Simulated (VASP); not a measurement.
# SnS2 in VASP: further runs, part 2 of 2

VASP 6.6.1. Earlier steps stand in the parts before.

### Step 4. Single point, PBE+D3(BJ)

This run uses another cell than the first one, of 123.75 Å³/atom, 1.085 times its volume.

INCAR reads:

```
PREC = Accurate ; ENCUT = 400
EDIFF = 1E-6 ; ISMEAR = 0
SIGMA = 0.02 ; LREAL = F
LASPH = T ; NELM = 120
ALGO = Normal ; ISIF = 2
LWAVE = F ; LCHARG = T
LDIPOL = T ; IDIPOL = 3
DIPOL = 0.5 0.5 0.500 ; GGA = PE
IVDW = 12 ; LELF = T
LVHAR = T ; LVACPOTAV = T
NBANDS = 20 ; GGA_COMPAT = F
NELMDL = -8
```

KPOINTS reads:

```
Automatic mesh
0
Gamma
  9 9 1
```

POSCAR reads:

```
SnS2
1.0
    3.6650000000      0.0000000000      0.0000000000
   -1.8325000000      3.1739831049      0.0000000000
    0.0000000000      0.0000000000     31.9155374534
S Sn
2 1
Direct
    0.0000000000      0.0000000000      0.4498820350
    0.6666666667      0.3333333333      0.5501466790
    0.3333333333      0.6666666667      0.5000147314
```

Potentials or basis: VASP PAW PBE potentials, release 64 (S, Sn_d).

The run is started by

```bash
cat potpaw_PBE.64/S/POTCAR potpaw_PBE.64/Sn_d/POTCAR > POTCAR
mpirun -np 1 vasp_std > vasp.out
```

OUTCAR:

```text
PREC = Accurate
   ENCUT = 400
   EDIFF = 1E-6
   ISMEAR = 0
   LREAL = F
   LASPH = T
   NELM = 120
   ISIF = 2
   GGA = PE
   IVDW = 12
   NELMDL = -8
 IVDW          = 12

 ion  position               nearest neighbor table
   1  0.000  0.000  0.450-   3 2.65   3 2.65   3 2.65
   2  0.667  0.333  0.550-   3 2.65   3 2.65   3 2.65
   3  0.333  0.667  0.500-   2 2.65   2 2.65   2 2.65   1 2.65   1 2.65   1 2.65

  LATTYP: Found a hexagonal cell.
 ALAT       =     3.6650000000
 C/A-ratio  =     8.7081957581

  Lattice vectors:

 A1 = (   3.6650000000,   0.0000000000,   0.0000000000)
 A2 = (  -1.8325000000,   3.1739831049,   0.0000000000)
 A3 = (   0.0000000000,   0.0000000000,  31.9155374534)

Analysis of symmetry for initial positions (statically):
=====================================================================
 Subroutine PRICEL returns:
 Original cell was already a primitive cell.

 Routine SETGRP: Setting up the symmetry group for a
 hexagonal supercell.

 Subroutine GETGRP returns: Found 12 space group operations
 (whereof  6 operations were pure point group operations)
 out of a pool of 24 trial point group operations.

The static configuration has the point symmetry C_3v.
 The point group associated with its full space group is D_3d.

Analysis of symmetry for dynamics (positions and initial velocities):
=====================================================================
 Subroutine PRICEL returns:
 Original cell was already a primitive cell.

 Routine SETGRP: Setting up the symmetry group for a
 hexagonal supercell.

 Subroutine GETGRP returns: Found 12 space group operations
 (whereof  6 operations were pure point group operations)
 out of a pool of 24 trial point group operations.

The dynamic configuration has the point symmetry C_3v.
 The point group associated with its full space group is D_3d.

 Subroutine INISYM returns: Found 12 space group operations
 (whereof  6 operations are pure point group operations),
 and found     1 'primitive' translations

----------------------------------------------------------------------------------------

                                     Primitive cell

  volume of cell :     371.2622

  direct lattice vectors                    reciprocal lattice vectors
     3.665000000  0.000000000  0.000000000     0.272851296  0.157530769  0.000000000
    -1.832500000  3.173983105  0.000000000     0.000000000  0.315061538  0.000000000
     0.000000000  0.000000000 31.915537453     0.000000000  0.000000000  0.031332701

  length of vectors
     3.665000000  3.665000000 31.915537453     0.315061538  0.315061538  0.031332701

  position of ions in fractional coordinates (direct lattice)
     0.000000000  0.000000000  0.449882035
     0.666666667  0.333333333  0.550146679
     0.333333333  0.666666667  0.500014731

  ion indices of the primitive-cell ions
   primitive index   ion index
                 1           1
                 2           2
                 3           3

----------------------------------------------------------------------------------------

 KPOINTS: Automatic mesh
[... 30 lines left out ...]
  0.111111  0.111111  0.000000      6.000000
  0.222222  0.111111  0.000000     12.000000
  0.333333  0.111111  0.000000     12.000000
  0.444444  0.111111  0.000000      6.000000
  0.222222  0.222222  0.000000      6.000000
  0.333333  0.222222  0.000000     12.000000
  0.333333  0.333333  0.000000      2.000000
   k-points           NKPTS =     12   k-points in BZ     NKDIM =     12   number of bands    NBANDS=     20
   number of dos      NEDOS =    301   number of ions     NIONS =      3
   total plane-waves  NPLWV = 120960
   dimension x,y,z NGX =    24 NGY =   24 NGZ =  210
   dimension x,y,z NGXF=    48 NGYF=   48 NGZF=  420
   ions per type =               2   1
   NGX,Y,Z   is equivalent  to a cutoff of  10.89, 10.89, 10.94 a.u.
   NGXF,Y,Z  is equivalent  to a cutoff of  21.77, 21.77, 21.88 a.u.
 SYSTEM =  unknown system
   PREC   = accura    normal or accurate (medium, high low for compatibility)
   ISTART =      0    job   : 0-new  1-cont  2-samecut
   ICHARG =      2    charge: 1-file 2-atom 10-const
   ISPIN  =      1    spin polarized calculation?
   LNONCOLLINEAR =      F non collinear calculations
   LSORBIT =      F    spin-orbit coupling
   LASPH  =      T    aspherical Exc in radial PAW
   ENCUT  =  400.0 eV  29.40 Ry    5.42 a.u.   5.98  5.98 52.05*2*pi/ulx,y,z
   NELM   =    120;   NELMIN=  2; NELMDL= -8     # of ELM steps
   EDIFF  = 0.1E-05   stopping-criterion for ELM
   LREAL  =      F    real-space projection
   EDIFFG = 0.1E-04   stopping-criterion for IOM
   NSW    =      0    number of steps for IOM
   IBRION =     -1    ionic relax: 0-MD 1-quasi-New 2-CG
   NFREE  =      0    steps in history (QN), initial steepest desc. (CG)
   ISIF   =      2    stress and relaxation
   ISYM   =      2    0-nonsym 1-usesym 2-fastsym
   POTIM  = 0.5000    time-step for ionic-motion
   TEBEG  =    0.0;   TEEND  =   0.0 temperature during run
   PSTRESS=    0.0 pullay stress
   NELECT =      26.0000    total number of electrons
   NUPDOWN=      -1.0000    fix difference up-down
   EMIN   =  10.00;   EMAX   =-10.00  energy-range for DOS
   EFERMI =   0.00;   METHOD = LEGACY
   ISMEAR =     0;   SIGMA  =   0.02  broadening in eV -4-tet -1-fermi 0-gaus
   EFERMI_NEDOS =   21; number of points for ismear=-14 and -15
   IALGO  =     38    algorithm
   IMIX   =      4    mixing-type and parameters
     AMIX     =   0.40;   BMIX     =  1.00
     AMIX_MAG =   1.60;   BMIX_MAG =  1.00
  volume/ion in A,a.u.               =     123.75       835.13
  Fermi-wavevector in a.u.,A,eV,Ry     =   0.674796  1.275179  6.195404  0.455349
  Thomas-Fermi vector in A             =   1.751621
   LORBIT       =      0    0 simple, 1 ext, 2 COOP (PROOUT), +10 PAW based schemes
   GGA     = PE    functional components
   LHFCALC =     F    Hartree Fock is set to
   AEXX    =    0.0000 exact exchange contribution
   IVDW    =    12    specifies the selected vdW correction
   LEPSILON=     F    determine dielectric tensor
   LRPA    =     F    only Hartree local field effects (RPA)
 non-spin polarized calculation
 Gauss-broadening in eV      SIGMA  =   0.02
  energy-cutoff  :      400.00
  volume of cell :      371.26
 maximum number of plane-waves:      6816
 NGX is ok and might be reduce to    24
   NGX = 11   NGY = 11   NGZ =105

 dipolmoment           0.000000      0.000000     -0.000000 electrons x Angstroem

 number of electron      26.0000012 magnetization

 dipolmoment           0.000000      0.000000      0.000162 electrons x Angstroem

 Free energy of the ion-electron system (eV)
  ---------------------------------------------------
  ext. energy  EPLUGINS =         0.00000000
  ---------------------------------------------------
  free energy    TOTEN  =       -13.08546614 eV

  energy without entropy =      -13.08546614  energy(sigma->0) =      -13.08546614

 E-fermi :  -4.3102     XC(G=0):  -2.1428

 val. band max:       -4.4645368407   @ k =   0.1111   0.0000   0.0000
 cond. band min:      -3.2486841505   @ k =   0.4444   0.0000   0.0000
 fundamental gap:      1.2158526901
 Fermi energy:        -4.3101654745

 k-point     1 :       0.0000    0.0000    0.0000
  band No.  band energies     occupation
      1     -25.4151      2.00000
      2     -25.4151      2.00000
      3     -25.3633      2.00000
      4     -25.3436      2.00000
      5     -25.3436      2.00000
      6     -17.6301      2.00000
[... 265 lines left out ...]
     19       4.8487      0.00000
     20       4.8501      0.00000

------------------------ aborting loop because EDIFF is reached ----------------------------------------

 vacuum level on the upper side and lower side of the slab       (xc-potential included)        -0.138        -0.140

 Edisp (eV)   -0.67803

 E8    (eV) :    -0.2973

  FORCE on cell =-STRESS in cart. coord.  units (eV):
  Direction    XX          YY          ZZ          XY          YZ          ZX
  --------------------------------------------------------------------------------------
  -------------------------------------------------------------------------------------
  Total      -1.26878    -1.26878    -3.72216     0.00000     0.00000     0.00000
  in kB      -5.47542    -5.47542   -16.06293     0.00000     0.00000     0.00000
  external pressure =       -9.00 kB  Pullay stress =        0.00 kB

 VOLUME and BASIS-vectors are now :
 -----------------------------------------------------------------------------
  energy-cutoff  :      400.00
  volume of cell :      371.26
      direct lattice vectors                 reciprocal lattice vectors
     3.665000000  0.000000000  0.000000000     0.272851296  0.157530769  0.000000000
    -1.832500000  3.173983105  0.000000000     0.000000000  0.315061538  0.000000000
     0.000000000  0.000000000 31.915537453     0.000000000  0.000000000  0.031332701

 POSITION                                       TOTAL-FORCE (eV/Angst)
 -----------------------------------------------------------------------------------
      0.00000      0.00000     14.35823        -0.000000      0.000000      1.154510
      1.83250      1.05799     17.55823         0.000000      0.000000     -1.154510
     -0.00000      2.11599     15.95824        -0.000000      0.000000     -0.000000
 -----------------------------------------------------------------------------------
    total drift:                               -0.000000      0.000000      0.022339

  FREE ENERGIE OF THE ION-ELECTRON SYSTEM (eV)
  ---------------------------------------------------
  free  energy   TOTEN  =       -13.7635003587 eV

  energy  without entropy=      -13.7635003587  energy(sigma->0) =      -13.76350036

 vacuum level on the upper side and lower side of the slab         2.057         2.054
```

OSZICAR:

```text
N       E                     dE             d eps       ncg     rms          rms(c)
DAV:   1     0.169198018360E+03    0.16920E+03   -0.94718E+03   576   0.806E+02
DAV:   2     0.812044888606E+01   -0.16108E+03   -0.15592E+03   636   0.205E+02
DAV:   3    -0.129958856724E+02   -0.21116E+02   -0.21031E+02   624   0.837E+01
[... 16 lines left out ...]
DAV:  20    -0.130854540208E+02   -0.17271E-04   -0.66452E-07   500   0.417E-03    0.198E-03
DAV:  21    -0.130854596313E+02   -0.56105E-05   -0.11851E-07   532   0.171E-03    0.194E-03
DAV:  22    -0.130854633349E+02   -0.37037E-05   -0.50785E-08   496   0.121E-03    0.134E-03
DAV:  23    -0.130854654070E+02   -0.20721E-05   -0.52510E-08   504   0.768E-04    0.717E-04
DAV:  24    -0.130854661354E+02   -0.72840E-06   -0.84596E-09   488   0.404E-04
   1 F= -.13763500E+02 E0= -.13763500E+02  d E =-.111806E-28
```

Run time: 68 s. Hardware: 1 thread of Intel Xeon 6975P-C (Granite Rapids), shared host; peak memory 0.36 GiB.

Results:

| Quantity | Value |
| --- | --- |
| Free energy | -13.7635 eV |
| Largest force | 1.155 eV/Å |
| Band gap on the k mesh | 1.22 eV, indirect (least direct gap 1.55 eV) |
| Dispersion energy per atom | -0.226 eV |
| Ionisation potential of the upper face | 6.52 eV |

Forces on the atoms (eV/Å):
```
S    0.000  0.000  1.155
S    0.000  0.000 -1.155
Sn   0.000  0.000  0.000
```

Levels at points of the mesh, in eV from the valence-band top:
```
           k point  band 11  band 12  band 13  band 14  band 15  band 16
(0.00, 0.00, 0.00)    -0.35    -0.03    -0.03     2.08     3.92     5.42
```

Caveat: spin-orbit coupling is left out, which moves the levels of the heavy elements.

### Step 5. Single point, PBE+D3(BJ)

This run uses another cell than the first one, of 123.75 Å³/atom, 1.085 times its volume.

INCAR reads:

```
SYSTEM = SnS2
ALGO = Normal
DIPOL = 0.5 0.5 0.500
EDIFF = 1E-6
ENCUT = 400
GGA = PE
GGA_COMPAT = .FALSE.
IDIPOL = 3
ISIF = 2
ISMEAR = 0
IVDW = 12
LASPH = .TRUE.
LCHARG = .FALSE.
LDIPOL = .TRUE.
LREAL = .FALSE.
LWAVE = .FALSE.
NBANDS = 20
NELM = 120
NELMDL = -8
PREC = Accurate
SIGMA = 0.02
```

KPOINTS reads:

```
k-points
0
G
  9 9 1
  0 0 0
```

POSCAR reads:

```
SnS2
1.0
    3.6650000000      0.0000000000      0.0000000000
   -1.8325000000      3.1739831049      0.0000000000
    0.0000000000      0.0000000000     31.9155374534
S Sn
2 1
Direct
    0.0000000000      0.0000000000      0.4559292463
    0.6666666667      0.3333333333      0.5440994676
    0.3333333333      0.6666666667      0.5000146862
```

The run is started by

```bash
cat potpaw_PBE.64/S/POTCAR potpaw_PBE.64/Sn_d/POTCAR > POTCAR
mpirun -np 1 vasp_std > vasp.out
```

It took 73 s on 1 thread of Intel Xeon 6975P-C (Granite Rapids), shared host; peak memory 0.36 GiB.

The run converged. Its results:

```yaml
Free_energy: -13.8373 eV
Largest_force: 0.865 eV/Å
Band_gap_on_the_k_mesh: 1.89 eV, indirect (least direct gap 2.06 eV)
Dispersion_energy_per_atom: -0.236 eV
```

Forces on the atoms (eV/Å):
```
S    0.000  0.000 -0.865
S    0.000  0.000  0.865
Sn   0.000  0.000  0.000
```

Levels at points of the mesh, in eV from the valence-band top:
```tsv
k point	band 10	band 11	band 12	band 13	band 14	band 15	band 16	band 17
(0.00, 0.00, 0.00)	-0.56	-0.56	-0.14	-0.14	2.65	3.84	5.51	5.51
```

Caveat: spin-orbit coupling is left out, which moves the levels of the heavy elements.
